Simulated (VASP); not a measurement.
Wanted: the native input for a VASP 6.6.1 run.

```yaml
Task: single point
Functional: PBE
Potentials_or_basis: VASP PAW PBE potentials, release 64 (Cs_sv, Cl, H)
Cutoff: 400 eV
k_mesh: 2 × 2 × 2
Occupations: gaussian, width 0.02 eV
Spin: collinear spin
Starting_moments: "[0.0, 0.0, 0.0, 0.0, 0.0, 0.0, 0.0, 0.0, 0.0, 0.0, 0.0, 0.0, 0.0, 0.0, 0.0, 0.14, 0.59] μB"
Dipole_correction: no
Further_INCAR_settings: ALGO = Normal; EDIFF = 1e-06; NBANDS = 82
```

The structure of Cs8HCl8 (a cell with a defect) lies in POSCAR:

```
Cs8HCl8
1.0
    0.0000000000     -8.4058580770      0.0000000000
    0.0000000000     -4.2029290385     -8.4058580770
    8.4058580770     -4.2029290385      0.0000000000
Cs Cl H
8 8 1
Direct
    0.4831543624      0.0134452663      0.0064534756
    0.9961990107      0.0135825515      0.0064840495
    0.2464709707      0.5090452350     -0.0015132304
    0.7453399692      0.5090315540     -0.0014845599
    0.2538659921     -0.0041347355      0.5015265499
    0.5109532496      0.4896536394      0.4952184491
    0.7483229484     -0.0041630491      0.5014882432
    0.0037105076      0.4896814772      0.4951690787
    0.4996297179      0.2511094026      0.2491220980
   -0.0006744701      0.2505817944      0.2502754604
    0.2518118294      0.7518024861      0.2439029997
    0.7417744200      0.7455886053      0.2702100106
    0.2481949470      0.2509289332      0.7521002546
    0.4964599047      0.7512664314      0.7552837488
    0.7509934670      0.2452521778      0.7521775816
    0.0289164411      0.7343865366      0.7072593833
   -0.1169328569      0.7884687011     -0.0546985205
```

One way to write it, as run:

INCAR

```
SYSTEM = Cs8HCl8
PREC     = Accurate       ! precision mode
ENCUT    = 400            ! plane-wave cutoff, eV
EDIFF    = 1E-6           ! SCF threshold, eV
ISMEAR   = 0              ! smearing method
SIGMA    = 0.02           ! smearing width, eV
LREAL    = .False.        ! projectors in reciprocal space
LASPH    = .True.         ! aspherical terms in the spheres
NELM     = 200            ! most SCF steps
ALGO     = Normal         ! electronic algorithm
ISIF     = 2              ! what is computed and relaxed
LWAVE    = .False.        ! write WAVECAR
LCHARG   = .False.        ! write CHGCAR
ISPIN    = 2              ! spin polarisation
MAGMOM   = 0 0 0 0 0 0 0 0 0 0 0 0 0 0 0 0.14 0.59 ! initial moments
LORBIT   = 11             ! projections on sites
GGA      = PE             ! functional
NBANDS   = 82             ! bands
GGA_COMPAT= .False.
```

KPOINTS

```
regular mesh
0
Gamma
  2 2 2
  0 0 0
```

Potentials or basis: VASP PAW PBE potentials, release 64 (Cs_sv, Cl, H).

Run with:

```bash
$ cat potpaw_PBE.64/Cs_sv/POTCAR potpaw_PBE.64/Cl/POTCAR potpaw_PBE.64/H/POTCAR > POTCAR
$ mpirun -np 1 vasp_std > vasp.out
```

Results of the run:

```yaml
Pressure: 0.4 GPa
Largest_force: 0.049 eV/Å
Band_gap_on_the_k_mesh: 1.71 eV
Net_moment: 1.00 μB per cell
Site_moments: Cs +0.01, +0.00 (each value once); Cl +0.00, +0.04, +0.16 (each value once); H +0.28 μB
Valence_electrons_inside_the_program's_atomic_spheres: Cs 6.58; Cl 5.13, 5.14, 5.11 (each value once); H 0.43
```

Caveat: the k points lie up to 0.46 Å⁻¹ apart; spin-orbit coupling is left out, which moves the levels of the heavy elements.

It took 7.8 min on 1 thread of Intel(R) Xeon(R) 6975P-C (Granite Rapids), with other jobs on the host, peak memory 0.87 GiB.
